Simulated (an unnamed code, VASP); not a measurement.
## Ga4SbAs3 in VASP and in the unnamed code

The input INCAR:

```
SYSTEM = Ga4SbAs3
PREC = Accurate ; ENCUT = 600
EDIFF = 1E-6 ; ISMEAR = 0
SIGMA = 0.1 ; LREAL = .False.
LASPH = .True. ; NELM = 80
ALGO = Normal ; ISIF = 3
LWAVE = .False. ; LCHARG = .False.
GGA = PE ; IBRION = 2
NSW = 100 ; EDIFFG = -0.01
```

KPOINTS

```
Automatic mesh
0
Gamma
  6 6 6
  0 0 0
```

POSCAR

```
Ga4SbAs3
1.0
    5.8778051592      0.0000000000      0.0000000000
    0.0000000000      5.8778051592      0.0000000000
    0.0000000000      0.0000000000      5.8778051592
Ga Sb As
4 1 3
Direct
    0.2419685334      0.7580314666      0.7580314666
    0.2419685334      0.2419685334      0.2419685334
    0.7580314666      0.7580314666      0.2419685334
    0.7580314666      0.2419685334      0.7580314666
    0.5000000000      0.5000000000      0.5000000000
    0.0000000000      0.5000000000      0.0000000000
    0.0000000000      0.0000000000      0.5000000000
    0.5000000000      0.0000000000      0.0000000000
```

Input for the unnamed code:

```yaml
crystal:
  lattice:
    - [5.8778051592, 0.0, 0.0]
    - [0.0, 5.8778051592, 0.0]
    - [0.0, 0.0, 5.8778051592]
  atoms:
    - { symbol: Ga, position: [0.2419685334, 0.7580314666, 0.7580314666] }
    - { symbol: Ga, position: [0.2419685334, 0.2419685334, 0.2419685334] }
    - { symbol: Ga, position: [0.7580314666, 0.7580314666, 0.2419685334] }
    - { symbol: Ga, position: [0.7580314666, 0.2419685334, 0.7580314666] }
    - { symbol: Sb, position: [0.5, 0.5, 0.5] }
    - { symbol: As, position: [0.0, 0.5, 0.0] }
    - { symbol: As, position: [0.0, 0.0, 0.5] }
    - { symbol: As, position: [0.5, 0.0, 0.0] }
basis:
  ecutwfc: 420
kpoints:
  mp_grid: { grid: [6, 6, 6] }
hamiltonian:
  xc: pbe
scf:
  occupations: { method: gaussian, width: 0.1 }
output:
  forces: true
  stress: true
  eigenvalues: true
relax:
  adjacent_minimum: "off"
  f_tol: 0.01
  max_steps: 80
  cell: { stress_tol: 0.05 }
```

Alike in both runs: task relaxation of cell and atoms; functional PBE; k mesh 6 × 6 × 6; occupations gaussian, width 0.1 eV; no spin polarisation.

```csv
,VASP,unnamed code
version,VASP 6.6.1,unnamed code
potentials or method,"VASP PAW PBE potentials, release 64 (Ga_d, Sb, As)","scalar-relativistic, plane waves, PAW"
plane-wave cutoff (eV),600,420
valence electrons in the cell,72,112
```

|  | VASP | unnamed code | unnamed code less VASP |
| --- | --- | --- | --- |
| gap on the k mesh at the Fermi level, each at its own relaxed structure (eV) | none | none | - |
| relaxed volume (Å³/atom) | 25.29 | 25.25 | -0.037 |
| relaxed length of the cell vector where the two differ most in proportion (Å) | 5.871 | 5.868 | -0.0029 |

A gap of «none» marks a metal or a gap that the smearing closes. VASP's potentials hold 72 valence electrons a cell and the unnamed code's 112, so a difference there can come from the potentials and not from the codes.

Neither program's run includes spin-orbit coupling.

Run times:

|  | VASP | unnamed code |
| --- | --- | --- |
| wall time | not given | 44 s |
| run on | 1 core | 1 thread |
| processor | Intel Xeon 6975P-C (Granite Rapids) | Intel Xeon 6975P-C (Granite Rapids) |
| launch command | `mpirun -np 1 vasp_std > vasp.out` | `dft run input.yaml --threads 1 --pin off --max-ram 2560MiB --backend cpu --events-out ev --progress --plain --runs-dir out` |

Each time is that of a single run on a shared host, so it is rough. The unnamed code's time covers its whole relaxation, of 3 steps. The unnamed code was a development build.
